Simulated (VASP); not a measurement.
Mg3ZrN:

```
Mg Zr N
1.0
     4.07051    0.00000    0.00000
     0.00000    4.07051    0.00000
     0.00000    0.00000    4.07051
Mg Zr N
3 1 1
Direct
  0.00000 0.50000 0.50000
  0.50000 0.00000 0.50000
  0.50000 0.50000 0.00000
  0.00000 0.00000 0.00000
  0.50000 0.50000 0.50000
```

The cell was generated, and may not be a known phase.

- Program: VASP 6.6.1
- Task: relaxation of cell and atoms
- Functional: PBE
- Potentials or basis: VASP PAW PBE potentials, release 64 (Mg, Zr_sv, N)
- Cutoff: 600 eV
- k mesh: 4 × 4 × 4
- Occupations: gaussian, width 0.2 eV
- Spin: no spin polarisation

At the start: pressure 32.1 GPa; volume 13.49 Å³/atom.

Q: How do energy, volume and symmetry change on relaxing?

A: Over 3 steps the energy falls by 328.8 meV/atom and the volume is 17.49 Å³/atom (+29.6 %); space group Pm-3m (No. 221, to 0.1 Å) before and after.

Step by step:
```tsv
step	energy change (eV)	largest force (eV/Å)	pressure (GPa)	volume (Å³)
1	0.0000	0.0000	32.10	67.44
2	-1.4363	0.0000	-6.33	97.41
3	-1.6442	0.0000	0.26	87.43
```

Final structure:
```cif
data_structure
_symmetry_space_group_name_H-M 'P 1'
_symmetry_Int_Tables_number 1
_cell_length_a 4.4383
_cell_length_b 4.4383
_cell_length_c 4.4383
_cell_angle_alpha 90.000
_cell_angle_beta 90.000
_cell_angle_gamma 90.000
_cell_volume 87.43
loop_
_atom_site_label
_atom_site_type_symbol
_atom_site_fract_x
_atom_site_fract_y
_atom_site_fract_z
_atom_site_occupancy
Mg1 Mg 0.00000 0.50000 0.50000 1
Mg2 Mg 0.50000 0.00000 0.50000 1
Mg3 Mg 0.50000 0.50000 0.00000 1
Zr1 Zr 0.00000 0.00000 0.00000 1
N1 N 0.50000 0.50000 0.50000 1
```

Caveat: the k points lie up to 0.35 Å⁻¹ apart in the final cell, too coarse for converged energies and pressures of a metal; the volume moved by over 15 % at a fixed basis, so the end points are rough.

The PBE cell relaxation behind this (5 atoms in its input) took 62 s of wall time on one MPI rank of Intel Xeon 8481C. The command was `mpirun -np 1 vasp_std > vasp.out`. The host was shared with other jobs, which can slow a run.
